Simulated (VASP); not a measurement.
# BeTe4 (P-4m2) in VASP: single point with PBE

Aim: the single point of BeTe4 with PBE.

Everything below comes from runs of VASP 6.6.1. Logs are shortened: lines on timing, memory, paths and dates and some standing lists are left out, and cuts for length are marked.

**1. The cell of the first run**

It takes space group P-4m2 (No. 115, tetragonal). The conventional cell has a = 4.247 Å, b = 4.247 Å, c = 8.566 Å, α = 90.00°, β = 90.00°, γ = 90.00°. Be (site symmetry -4m2) has 4 Te at 2.46 Å within 3.2 Å. Within 3.2 Å of Te (site symmetry 2mm) lie 2 Be at 2.46 Å. Te (site symmetry -4m2) has 8 Te at 3.00 to 3.71 Å within 4.0 Å. Within 4.0 Å of Te (site symmetry -4m2) lie 8 Te at 3.00 to 3.71 Å.

**2. Single point, PBE**

File INCAR:

```
ALGO = Normal ; EDIFF = 1E-6
ENCUT = 600 ; GGA = PE
GGA_COMPAT = F ; ISIF = 2
ISMEAR = 0 ; LASPH = T
LCHARG = F ; LREAL = F
LWAVE = F ; NBANDS = 21
NELM = 120 ; PREC = Accurate
SIGMA = 0.2
```

File KPOINTS:

```
k-points
0
Gamma
  4 4 2
```

File POSCAR:

```
BeTe4
1.0
    4.2474255313      0.0000000000      0.0000000000
    0.0000000000      4.2474255313      0.0000000000
    0.0000000000      0.0000000000      8.5657167372
Be Te
1 4
Direct
    0.0000000000      0.0000000000      0.0000000000
    0.0000000000      0.5000000000      0.1450350461
    0.5000000000      0.0000000000      0.8549649539
    0.5000000000      0.5000000000      0.5000000000
    0.0000000000      0.0000000000      0.5000000000
```

Potentials or basis: VASP PAW PBE potentials, release 64 (Be, Te).

Launch:

```bash
$ cat potpaw_PBE.64/Be/POTCAR potpaw_PBE.64/Te/POTCAR > POTCAR
$ mpirun -np 1 vasp_std > vasp.out
```

OUTCAR:

```text
EDIFF = 1E-6
   ENCUT = 600
   GGA = PE
   ISIF = 2
   ISMEAR = 0
   LASPH = T
   LREAL = F
   NELM = 120
   PREC = Accurate

 ion  position               nearest neighbor table
   1  0.000  0.000  0.000-   2 2.46   3 2.46   2 2.46   3 2.46
   2  0.000  0.500  0.145-   1 2.46   1 2.46
   3  0.500  0.000  0.855-   1 2.46   1 2.46
   4  0.500  0.500  0.500-   5 3.00   5 3.00   5 3.00   5 3.00
   5  0.000  0.000  0.500-   4 3.00   4 3.00   4 3.00   4 3.00

  LATTYP: Found a simple tetragonal cell.
 ALAT       =     4.2474255313
 C/A-ratio  =     2.0166843831

  Lattice vectors:

 A1 = (   4.2474255313,   0.0000000000,   0.0000000000)
 A2 = (   0.0000000000,   4.2474255313,   0.0000000000)
 A3 = (   0.0000000000,   0.0000000000,   8.5657167372)

Analysis of symmetry for initial positions (statically):
=====================================================================
 Subroutine PRICEL returns:
 Original cell was already a primitive cell.

 Routine SETGRP: Setting up the symmetry group for a
 simple tetragonal supercell.

 Subroutine GETGRP returns: Found  8 space group operations
 (whereof  8 operations were pure point group operations)
 out of a pool of 16 trial point group operations.

The static configuration has the point symmetry D_2d.

Analysis of symmetry for dynamics (positions and initial velocities):
=====================================================================
 Subroutine PRICEL returns:
 Original cell was already a primitive cell.

 Routine SETGRP: Setting up the symmetry group for a
 simple tetragonal supercell.

 Subroutine GETGRP returns: Found  8 space group operations
 (whereof  8 operations were pure point group operations)
 out of a pool of 16 trial point group operations.

The dynamic configuration has the point symmetry D_2d.

 Subroutine INISYM returns: Found  8 space group operations
 (whereof  8 operations are pure point group operations),
 and found     1 'primitive' translations

----------------------------------------------------------------------------------------

                                     Primitive cell

  volume of cell :     154.5309

  direct lattice vectors                    reciprocal lattice vectors
     4.247425531  0.000000000  0.000000000     0.235436735  0.000000000  0.000000000
     0.000000000  4.247425531  0.000000000     0.000000000  0.235436735  0.000000000
     0.000000000  0.000000000  8.565716737     0.000000000  0.000000000  0.116744463
[... 78 lines left out ...]
   LREAL  =      F    real-space projection
   EDIFFG = 0.1E-04   stopping-criterion for IOM
   NSW    =      0    number of steps for IOM
   IBRION =     -1    ionic relax: 0-MD 1-quasi-New 2-CG
   NFREE  =      0    steps in history (QN), initial steepest desc. (CG)
   ISIF   =      2    stress and relaxation
   ISYM   =      2    0-nonsym 1-usesym 2-fastsym
   POTIM  = 0.5000    time-step for ionic-motion
   TEBEG  =    0.0;   TEEND  =   0.0 temperature during run
   PSTRESS=    0.0 pullay stress
   NELECT =      26.0000    total number of electrons
   NUPDOWN=      -1.0000    fix difference up-down
   EMIN   =  10.00;   EMAX   =-10.00  energy-range for DOS
   EFERMI =   0.00;   METHOD = LEGACY
   ISMEAR =     0;   SIGMA  =   0.20  broadening in eV -4-tet -1-fermi 0-gaus
   EFERMI_NEDOS =   21; number of points for ismear=-14 and -15
   IALGO  =     38    algorithm
   IMIX   =      4    mixing-type and parameters
     AMIX     =   0.40;   BMIX     =  1.00
     AMIX_MAG =   1.60;   BMIX_MAG =  1.00
  volume/ion in A,a.u.               =      30.91       208.57
  Fermi-wavevector in a.u.,A,eV,Ry     =   0.903776  1.707889 11.113392  0.816811
  Thomas-Fermi vector in A             =   2.027143
   LORBIT       =      0    0 simple, 1 ext, 2 COOP (PROOUT), +10 PAW based schemes
   GGA     = PE    functional components
   LHFCALC =     F    Hartree Fock is set to
   AEXX    =    0.0000 exact exchange contribution
   IVDW    =     0    specifies the selected vdW correction
   LEPSILON=     F    determine dielectric tensor
   LRPA    =     F    only Hartree local field effects (RPA)
 non-spin polarized calculation
 Gauss-broadening in eV      SIGMA  =   0.20
  energy-cutoff  :      600.00
  volume of cell :      154.53
 maximum number of plane-waves:      5188
 NGX is ok and might be reduce to    36

 number of electron      25.9999998 magnetization

 Free energy of the ion-electron system (eV)
  ---------------------------------------------------
  ext. energy  EPLUGINS =         0.00000000
  ---------------------------------------------------
  free energy    TOTEN  =       -15.33687787 eV

  energy without entropy =      -15.19559799  energy(sigma->0) =      -15.26623793

 E-fermi :   4.9470     XC(G=0):  -8.8199

 val. band max:        4.9334720724   @ k =   0.2500   0.2500   0.5000
 cond. band min:       4.9600878994   @ k =   0.2500   0.2500   0.0000
 fundamental gap:      0.0266158271
 Fermi energy:         4.9470354524

 k-point     1 :       0.0000    0.0000    0.0000
  band No.  band energies     occupation
      1      -8.5554      2.00000
      2      -6.4672      2.00000
      3      -5.4440      2.00000
      4      -3.3323      2.00000
      5       0.8594      2.00000
      6       0.8594      2.00000
[... 277 lines left out ...]
     20      12.4025      0.00000
     21      12.4154      0.00000

------------------------ aborting loop because EDIFF is reached ----------------------------------------

  FORCE on cell =-STRESS in cart. coord.  units (eV):
  Direction    XX          YY          ZZ          XY          YZ          ZX
  --------------------------------------------------------------------------------------
  -------------------------------------------------------------------------------------
  Total        0.6823619      0.6823619     -0.1216656      0.0000000      0.0000000     -0.0000000
  in kB        7.0747341      7.0747341     -1.2614300      0.0000000      0.0000000     -0.0000000
  external PRESSURE =       4.2960128 kB  Pullay stress =       0.0000000 kB

 VOLUME and BASIS-vectors are now :
 -----------------------------------------------------------------------------
  energy-cutoff  :      600.00
  volume of cell :      154.53
      direct lattice vectors                 reciprocal lattice vectors
     4.247425531  0.000000000  0.000000000     0.235436735  0.000000000  0.000000000
     0.000000000  4.247425531  0.000000000     0.000000000  0.235436735  0.000000000
     0.000000000  0.000000000  8.565716737     0.000000000  0.000000000  0.116744463

 POSITION                                       TOTAL-FORCE (eV/Angst)
 -----------------------------------------------------------------------------------
      0.00000      0.00000      0.00000         0.000000     -0.000000      0.000000
      0.00000      2.12371      1.24233        -0.000000     -0.000000      0.040310
      2.12371      0.00000      7.32339        -0.000000     -0.000000     -0.040310
      2.12371      2.12371      4.28286        -0.000000      0.000000      0.000000
      0.00000      0.00000      4.28286        -0.000000     -0.000000      0.000000
 -----------------------------------------------------------------------------------
    total drift:                               -0.000000      0.000000      0.000000

  FREE ENERGIE OF THE ION-ELECTRON SYSTEM (eV)
  ---------------------------------------------------
  free  energy   TOTEN  =       -15.3368778734 eV

  energy  without entropy=      -15.1955979941  energy(sigma->0) =      -15.26623793
```

OSZICAR:

```text
N       E                     dE             d eps       ncg     rms          rms(c)
DAV:   1     0.120595256523E+03    0.12060E+03   -0.10401E+04   504   0.111E+03
DAV:   2    -0.624896435811E+01   -0.12684E+03   -0.12288E+03   657   0.161E+02
DAV:   3    -0.155942025299E+02   -0.93452E+01   -0.92163E+01   672   0.470E+01
DAV:   4    -0.157937255490E+02   -0.19952E+00   -0.19919E+00   686   0.741E+00
DAV:   5    -0.157967732572E+02   -0.30477E-02   -0.30474E-02   677   0.975E-01    0.113E+01
DAV:   6    -0.154484891084E+02    0.34828E+00   -0.39766E+00   569   0.564E+00    0.867E+00
DAV:   7    -0.153420262174E+02    0.10646E+00   -0.90874E-01   544   0.288E+00    0.517E+00
DAV:   8    -0.153424048148E+02   -0.37860E-03   -0.15693E-01   599   0.163E+00    0.603E-01
DAV:   9    -0.153371010770E+02    0.53037E-02   -0.14489E-02   564   0.645E-01    0.280E-01
DAV:  10    -0.153367572162E+02    0.34386E-03   -0.33754E-03   597   0.267E-01    0.102E-01
DAV:  11    -0.153368366020E+02   -0.79386E-04   -0.31660E-04   564   0.843E-02    0.442E-02
DAV:  12    -0.153368711558E+02   -0.34554E-04   -0.77631E-05   611   0.435E-02    0.149E-02
DAV:  13    -0.153368736927E+02   -0.25369E-05   -0.12952E-05   584   0.187E-02    0.655E-03
DAV:  14    -0.153368774998E+02   -0.38071E-05   -0.63332E-06   564   0.118E-02    0.270E-03
DAV:  15    -0.153368778734E+02   -0.37359E-06   -0.34222E-07   416   0.285E-03
   1 F= -.15336878E+02 E0= -.15266238E+02  d E =-.141280E+00
```

stdout:

```text
POSCAR found type information on POSCAR BeTe
 POSCAR found :  2 types and       5 ions
 scaLAPACK will be used
 LDA part: xc-table for (Slater+PW92), standard interpolation
 POSCAR, INCAR and KPOINTS ok, starting setup
 FFT: planning ... GRIDC
 FFT: planning ... GRID_SOFT
 FFT: planning ... GRID
 WAVECAR not read
 entering main loop
```

Run time: 53 s. Hardware: 1 thread of Intel Xeon 8481C, shared host; peak memory 0.28 GiB.

Results:

```yaml
Free_energy: -15.3369 eV
Pressure: 0.4 GPa
Largest_force: 0.040 eV/Å
Band_gap_on_the_k_mesh: zero (bands 13 and 14 overlap by 1.28 eV)
```

Forces on the atoms (eV/Å):
```
Be   0.000  0.000  0.000
Te   0.000  0.000  0.040
Te   0.000  0.000 -0.040
Te   0.000  0.000  0.000
Te   0.000  0.000  0.000
```

Stress tensor (GPa, compression positive):
```
 0.71  0.00  0.00
 0.00  0.71  0.00
 0.00  0.00 -0.13
```

Levels at points of the mesh, in eV from the Fermi level:
```tsv
k point	band 11	band 12	band 13	band 14	band 15	band 16
(0.00, 0.00, 0.00)	-0.04	-0.04	0.33	0.52	2.13	2.73
(0.50, 0.00, 0.00)	-1.34	-1.32	-1.03	-0.38	-0.34	-0.06
(0.50, 0.50, 0.00)	-1.95	-1.95	-0.62	0.41	4.51	4.51
(0.00, 0.00, 0.50)	-0.81	0.14	0.14	0.34	2.52	2.92
(0.50, 0.00, 0.50)	-1.47	-1.19	-1.07	-0.08	0.61	0.81
(0.50, 0.50, 0.50)	-1.83	-1.41	-0.99	-0.95	3.14	3.14
```

Caveat: the k points lie up to 0.37 Å⁻¹ apart, too coarse for converged energies and pressures of a metal; spin-orbit coupling is left out, which moves the levels of the heavy elements; this functional lacks dispersion, which binds layers or chains, so the pressure and a relaxed spacing across them are unreliable.

The gap in the log of VASP goes by the Fermi energy; the results here count the filled bands.